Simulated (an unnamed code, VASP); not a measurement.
## AlAg in VASP and in the unnamed code

File INCAR:

```
ALGO = Normal ; EDIFF = 1E-6
ENCUT = 500 ; GGA = CA
GGA_COMPAT = F ; ISIF = 2
ISMEAR = 1 ; LASPH = T
LCHARG = F ; LREAL = F
LWAVE = F ; NBANDS = 14
NELM = 120 ; PREC = Accurate
SIGMA = 0.3
```

KPOINTS

```
k-points
0
Gamma
  9 9 5
```

The input POSCAR:

```
AlAg
1.0
    2.9263870000     -0.0731596750     -0.0731596750
   -1.5265511250      2.5709048250     -0.0267783000
   -0.1106901000     -0.1106901000      4.4276040000
Al Ag
1 1
Direct
    0.0000000000      0.0000000000      0.5000000000
    0.6666666667      0.3333333333      0.0000000000
```

Input for the unnamed code:

```yaml
crystal:
  lattice:
    - [2.926387, -0.07315967500000001, -0.07315967500000001]
    - [-1.526551125, 2.570904825, -0.026778299999999998]
    - [-0.1106901, -0.1106901, 4.427604]
  atoms:
    - { symbol: Al, position: [0.0, 0.0, 0.5] }
    - { symbol: Ag, position: [0.6666666666666666, 0.3333333333333333, 0.0] }
accuracy: low
basis:
  ecutwfc: 520.0
kpoints:
  mp_grid:
    grid: [9, 9, 5]
hamiltonian:
  xc: lda
scf:
  occupations:
    method: methfessel_paxton
    width: 0.3
  initial_density:
    normalization: atom
output:
  stress: true
```

Alike in both runs: task single point; functional LDA; k mesh 9 × 9 × 5; occupations methfessel-paxton of order 1, width 0.3 eV; no spin polarisation.

|  | VASP | unnamed code |
| --- | --- | --- |
| version | VASP 6.6.1 | unnamed code |
| potentials or method | VASP PAW LDA potentials, release 64 (Al, Ag), cutoff 500 eV | plane waves, PAW |
| valence electrons in the cell | 14 | 22 |

The unnamed code gave:

| Quantity | Value |
| --- | --- |
| pressure (GPa) | -4.2 |
| traceless stress, the component that is largest in VASP (GPa) | 2.28 |

Question: Estimate VASP's values.

Answer: Pressure (GPa): -4.0; traceless stress, the component that is largest in VASP (GPa): 2.31.

LDA's correlation is that of Perdew and Zunger in VASP and of Perdew and Wang (1992) in the unnamed code. VASP's potentials hold 14 valence electrons a cell and the unnamed code's 22, so a difference there can come from the potentials and not from the codes.
